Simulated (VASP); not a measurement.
# TaAl2F (P-4m2) in VASP: single point with PBE

Aim: the single point of TaAl2F with PBE.

Everything below comes from runs of VASP 6.6.1. Logs are shortened: lines on timing, memory, paths and dates and some standing lists are left out, and cuts for length are marked.

## (1) The cell of the first run

The structure is tetragonal, space group P-4m2 (No. 115). The conventional cell has a = 2.892 Å, b = 2.892 Å, c = 7.770 Å, α = 90.00°, β = 90.00°, γ = 90.00°. Ta (site symmetry -4m2) has 4 Al at 2.70 Å and 4 Ta at 2.89 Å within 3.6 Å. Al (site symmetry 2mm) has 2 F at 2.16 Å and 2 Ta at 2.70 Å and 4 Al at 2.89 Å within 2.9 Å. Within 2.9 Å of F (site symmetry -4m2) lie 4 Al at 2.16 Å and 4 F at 2.89 Å.

The cell was generated, and may not be a known phase.

## (2) Single point, PBE

Contents of INCAR:

```
SYSTEM = TaAl2F
  ALGO = Normal
  EDIFF = 1E-6
  ENCUT = 600
  GGA = PE
  GGA_COMPAT = .FALSE.
  ISIF = 2
  ISMEAR = 0
  LASPH = .TRUE.
  LCHARG = .TRUE.
  LELF = .TRUE.
  LREAL = .FALSE.
  LVHAR = .TRUE.
  LWAVE = .FALSE.
  NBANDS = 20
  NELM = 120
  PREC = Accurate
  SIGMA = 0.2
```

Contents of KPOINTS:

```
k-points
0
G
  5 5 4
  0 0 0
```

Contents of POSCAR:

```
TaAl2F
1.0
    2.8920594063      0.0000000000      0.0000000000
    0.0000000000      2.8920594063      0.0000000000
    0.0000000000      0.0000000000      7.7696460835
Ta Al F
1 2 1
Direct
    0.0000000000      0.0000000000      0.0000000000
    0.0000000000      0.5000000000      0.2929966151
    0.5000000000      0.0000000000      0.7070033849
    0.5000000000      0.5000000000      0.5000000000
```

Potentials or basis: VASP PAW PBE potentials, release 64 (Ta_pv, Al, F).

On the command line:

```
> cat potpaw_PBE.64/Ta_pv/POTCAR potpaw_PBE.64/Al/POTCAR potpaw_PBE.64/F/POTCAR > POTCAR
> mpirun -np 1 vasp_std > vasp.out
```

OUTCAR:

```text
SYSTEM = TaAl2F
   EDIFF = 1E-6
   ENCUT = 600
   GGA = PE
   ISIF = 2
   ISMEAR = 0
   LASPH = .TRUE.
   LREAL = .FALSE.
   NELM = 120
   PREC = Accurate

 ion  position               nearest neighbor table
   1  0.000  0.000  0.000-   2 2.70   3 2.70   2 2.70   3 2.70
   2  0.000  0.500  0.293-   4 2.16   4 2.16   1 2.70   1 2.70
   3  0.500  0.000  0.707-   4 2.16   4 2.16   1 2.70   1 2.70
   4  0.500  0.500  0.500-   2 2.16   3 2.16   3 2.16   2 2.16

  LATTYP: Found a simple tetragonal cell.
 ALAT       =     2.8920594063
 C/A-ratio  =     2.6865444280

  Lattice vectors:

 A1 = (   2.8920594063,   0.0000000000,   0.0000000000)
 A2 = (   0.0000000000,   2.8920594063,   0.0000000000)
 A3 = (   0.0000000000,   0.0000000000,   7.7696460835)

Analysis of symmetry for initial positions (statically):
=====================================================================
 Subroutine PRICEL returns:
 Original cell was already a primitive cell.

 Routine SETGRP: Setting up the symmetry group for a
 simple tetragonal supercell.

 Subroutine GETGRP returns: Found  8 space group operations
 (whereof  8 operations were pure point group operations)
 out of a pool of 16 trial point group operations.

The static configuration has the point symmetry D_2d.

Analysis of symmetry for dynamics (positions and initial velocities):
=====================================================================
 Subroutine PRICEL returns:
 Original cell was already a primitive cell.

 Routine SETGRP: Setting up the symmetry group for a
 simple tetragonal supercell.

 Subroutine GETGRP returns: Found  8 space group operations
 (whereof  8 operations were pure point group operations)
 out of a pool of 16 trial point group operations.

The dynamic configuration has the point symmetry D_2d.

 Subroutine INISYM returns: Found  8 space group operations
 (whereof  8 operations are pure point group operations),
 and found     1 'primitive' translations

----------------------------------------------------------------------------------------

                                     Primitive cell

  volume of cell :      64.9854

  direct lattice vectors                    reciprocal lattice vectors
     2.892059406  0.000000000  0.000000000     0.345774363  0.000000000  0.000000000
     0.000000000  2.892059406  0.000000000     0.000000000  0.345774363  0.000000000
     0.000000000  0.000000000  7.769646083     0.000000000  0.000000000  0.128705991

  length of vectors
     2.892059406  2.892059406  7.769646083     0.345774363  0.345774363  0.128705991

  position of ions in fractional coordinates (direct lattice)
     0.000000000  0.000000000  0.000000000
     0.000000000  0.500000000  0.292996615
     0.500000000  0.000000000  0.707003385
     0.500000000  0.500000000  0.500000000

  ion indices of the primitive-cell ions
   primitive index   ion index
                 1           1
                 2           2
                 3           3
                 4           4

----------------------------------------------------------------------------------------

 KPOINTS: k-points

Automatic generation of k-mesh.
 Grid dimensions read from file:
 generate k-points for:    5    5    4

 Generating k-lattice:

  Cartesian coordinates                     Fractional coordinates (reciprocal lattice)
     0.069154873  0.000000000  0.000000000     0.200000000  0.000000000  0.000000000
     0.000000000  0.069154873  0.000000000     0.000000000  0.200000000  0.000000000
     0.000000000  0.000000000  0.032176498     0.000000000  0.000000000  0.250000000

  Length of vectors
     0.069154873  0.069154873  0.032176498

  Shift w.r.t. Gamma in fractional coordinates (k-lattice)
     0.000000000  0.000000000  0.000000000

 Subroutine IBZKPT returns following result:
 ===========================================

 Found     18 irreducible k-points:

 Following reciprocal coordinates:
            Coordinates               Weight
  0.000000  0.000000  0.000000      1.000000
  0.200000  0.000000  0.000000      4.000000
  0.400000  0.000000  0.000000      4.000000
  0.200000  0.200000  0.000000      4.000000
  0.400000  0.200000  0.000000      8.000000
  0.400000  0.400000  0.000000      4.000000
[... 10 lines left out ...]
  0.400000  0.200000  0.500000      8.000000
  0.400000  0.400000  0.500000      4.000000
   k-points           NKPTS =     18   k-points in BZ     NKDIM =     18   number of bands    NBANDS=     20
   number of dos      NEDOS =    301   number of ions     NIONS =      4
   total plane-waves  NPLWV =  36864
   dimension x,y,z NGX =    24 NGY =   24 NGZ =   64
   dimension x,y,z NGXF=    48 NGYF=   48 NGZF=  128
   ions per type =               1   2   1
   NGX,Y,Z   is equivalent  to a cutoff of  13.80, 13.80, 13.69 a.u.
   NGXF,Y,Z  is equivalent  to a cutoff of  27.59, 27.59, 27.39 a.u.
 SYSTEM =  TaAl2F
   PREC   = accura    normal or accurate (medium, high low for compatibility)
   ISTART =      0    job   : 0-new  1-cont  2-samecut
   ICHARG =      2    charge: 1-file 2-atom 10-const
   ISPIN  =      1    spin polarized calculation?
   LNONCOLLINEAR =      F non collinear calculations
   LSORBIT =      F    spin-orbit coupling
   LASPH  =      T    aspherical Exc in radial PAW
   ENCUT  =  600.0 eV  44.10 Ry    6.64 a.u.   5.78  5.78 15.52*2*pi/ulx,y,z
   NELM   =    120;   NELMIN=  2; NELMDL= -5     # of ELM steps
   EDIFF  = 0.1E-05   stopping-criterion for ELM
   LREAL  =      F    real-space projection
   EDIFFG = 0.1E-04   stopping-criterion for IOM
   NSW    =      0    number of steps for IOM
   IBRION =     -1    ionic relax: 0-MD 1-quasi-New 2-CG
   NFREE  =      0    steps in history (QN), initial steepest desc. (CG)
   ISIF   =      2    stress and relaxation
   ISYM   =      2    0-nonsym 1-usesym 2-fastsym
   POTIM  = 0.5000    time-step for ionic-motion
   TEBEG  =    0.0;   TEEND  =   0.0 temperature during run
   PSTRESS=    0.0 pullay stress
   NELECT =      24.0000    total number of electrons
   NUPDOWN=      -1.0000    fix difference up-down
   EMIN   =  10.00;   EMAX   =-10.00  energy-range for DOS
   EFERMI =   0.00;   METHOD = LEGACY
   ISMEAR =     0;   SIGMA  =   0.20  broadening in eV -4-tet -1-fermi 0-gaus
   EFERMI_NEDOS =   21; number of points for ismear=-14 and -15
   IALGO  =     38    algorithm
   IMIX   =      4    mixing-type and parameters
     AMIX     =   0.40;   BMIX     =  1.00
     AMIX_MAG =   1.60;   BMIX_MAG =  1.00
  volume/ion in A,a.u.               =      16.25       109.64
  Fermi-wavevector in a.u.,A,eV,Ry     =   1.174555  2.219587 18.770318  1.379579
  Thomas-Fermi vector in A             =   2.310950
   LORBIT       =      0    0 simple, 1 ext, 2 COOP (PROOUT), +10 PAW based schemes
   GGA     = PE    functional components
   LHFCALC =     F    Hartree Fock is set to
   AEXX    =    0.0000 exact exchange contribution
   IVDW    =     0    specifies the selected vdW correction
   LEPSILON=     F    determine dielectric tensor
   LRPA    =     F    only Hartree local field effects (RPA)
 non-spin polarized calculation
 Gauss-broadening in eV      SIGMA  =   0.20
  energy-cutoff  :      600.00
  volume of cell :       64.99
 maximum number of plane-waves:      2184
 NGX is ok and might be reduce to    24
   NGX = 11   NGY = 11   NGZ = 31

 number of electron      23.9999986 magnetization

 Free energy of the ion-electron system (eV)
  ---------------------------------------------------
  ext. energy  EPLUGINS =         0.00000000
  ---------------------------------------------------
  free energy    TOTEN  =       -23.30965643 eV

  energy without entropy =      -23.28898010  energy(sigma->0) =      -23.29931826

 E-fermi :   6.4209     XC(G=0): -10.5474

 val. band max:        6.3562279312   @ k =   0.4000   0.4000   0.0000
 cond. band min:       6.4407568982   @ k =   0.2000   0.2000   0.0000
 fundamental gap:      0.0845289669
 Fermi energy:         6.4208770265

 k-point     1 :       0.0000    0.0000    0.0000
  band No.  band energies     occupation
      1     -28.2307      2.00000
      2     -27.5998      2.00000
      3     -27.5998      2.00000
      4     -20.7385      2.00000
      5      -4.2117      2.00000
      6      -2.3124      2.00000
[... 12 lines left out ...]
     19      14.5399      0.00000
     20      15.1691      0.00000

 k-point     2 :       0.2000    0.0000    0.0000
  band No.  band energies     occupation
      1     -28.2019      2.00000
      2     -27.8554      2.00000
      3     -27.5783      2.00000
      4     -20.6628      2.00000
      5      -3.9193      2.00000
      6      -2.4566      2.00000
[... 12 lines left out ...]
     19      13.1466      0.00000
     20      15.2745      0.00000

 k-point     3 :       0.4000    0.0000    0.0000
  band No.  band energies     occupation
      1     -28.2496      2.00000
      2     -28.1546      2.00000
      3     -27.5433      2.00000
      4     -20.5366      2.00000
      5      -3.4208      2.00000
      6      -3.3075      2.00000
[... 12 lines left out ...]
     19      13.2506      0.00000
     20      14.0741      0.00000

 k-point     4 :       0.2000    0.2000    0.0000
  band No.  band energies     occupation
      1     -28.1736      2.00000
      2     -27.8386      2.00000
      3     -27.8223      2.00000
      4     -20.5904      2.00000
      5      -3.6616      2.00000
      6      -2.4372      2.00000
[... 291 lines left out ...]
 k-point    17 :       0.4000    0.2000    0.5000
  band No.  band energies     occupation
      1     -28.2196      2.00000
      2     -28.1274      2.00000
      3     -27.7896      2.00000
      4     -20.4699      2.00000
      5      -3.2214      2.00000
      6      -3.0947      2.00000
[... 12 lines left out ...]
     19      12.5243      0.00000
     20      13.1672      0.00000

 k-point    18 :       0.4000    0.4000    0.5000
  band No.  band energies     occupation
      1     -28.1733      2.00000
      2     -28.1676      2.00000
      3     -28.0830      2.00000
      4     -20.3592      2.00000
      5      -2.9004      2.00000
      6      -2.7796      2.00000
[... 12 lines left out ...]
     19      11.5137      0.00000
     20      11.7902      0.00000

------------------------ aborting loop because EDIFF is reached ----------------------------------------

  FORCE on cell =-STRESS in cart. coord.  units (eV):
  Direction    XX          YY          ZZ          XY          YZ          ZX
  --------------------------------------------------------------------------------------
  -------------------------------------------------------------------------------------
  Total       -0.0475636     -0.0475636      0.2684025      0.0000000      0.0000000      0.0000000
  in kB       -1.1726542     -1.1726542      6.6173098      0.0000000      0.0000000      0.0000000
  external PRESSURE =       1.4240005 kB  Pullay stress =       0.0000000 kB

 VOLUME and BASIS-vectors are now :
 -----------------------------------------------------------------------------
  energy-cutoff  :      600.00
  volume of cell :       64.99
      direct lattice vectors                 reciprocal lattice vectors
     2.892059406  0.000000000  0.000000000     0.345774363  0.000000000  0.000000000
     0.000000000  2.892059406  0.000000000     0.000000000  0.345774363  0.000000000
     0.000000000  0.000000000  7.769646083     0.000000000  0.000000000  0.128705991

 POSITION                                       TOTAL-FORCE (eV/Angst)
 -----------------------------------------------------------------------------------
      0.00000      0.00000      0.00000         0.000000     -0.000000      0.000000
      0.00000      1.44603      2.27648         0.000000      0.000000      0.012481
      1.44603      0.00000      5.49317         0.000000     -0.000000     -0.012481
      1.44603      1.44603      3.88482         0.000000     -0.000000      0.000000
 -----------------------------------------------------------------------------------
    total drift:                                0.000000      0.000000      0.000000

  FREE ENERGIE OF THE ION-ELECTRON SYSTEM (eV)
  ---------------------------------------------------
  free  energy   TOTEN  =       -23.3096564276 eV

  energy  without entropy=      -23.2889801019  energy(sigma->0) =      -23.29931826
```

Wall time 17 s (1 thread of Intel Xeon 8481C, shared host); peak memory 0.2 GiB.

Results:

```
Free energy            : -23.3097 eV
Pressure               : 0.1 GPa
Largest force          : 0.012 eV/Å
Band gap on the k mesh : zero (bands 12 and 13 overlap by 0.16 eV)
```

Forces on the atoms (eV/Å):
```
Ta   0.000  0.000  0.000
Al   0.000  0.000  0.012
Al   0.000  0.000 -0.012
F    0.000  0.000  0.000
```

Levels at points of the mesh, in eV from the Fermi level:
```tsv
k point	band 8	band 9	band 10	band 11	band 12	band 13	band 14	band 15	band 16	band 17
(0.00, 0.00, 0.00)	-7.74	-5.49	-4.43	-2.21	-0.87	2.18	2.18	2.49	4.68	4.91
(0.00, 0.00, 0.50)	-7.56	-7.32	-3.44	-2.31	-0.58	1.56	2.19	2.19	4.91	6.72
```

Caveat: the k points lie up to 0.43 Å⁻¹ apart; spin-orbit coupling is left out, which moves the levels of the heavy elements.

The gap in the log of VASP goes by the Fermi energy; the results here count the filled bands.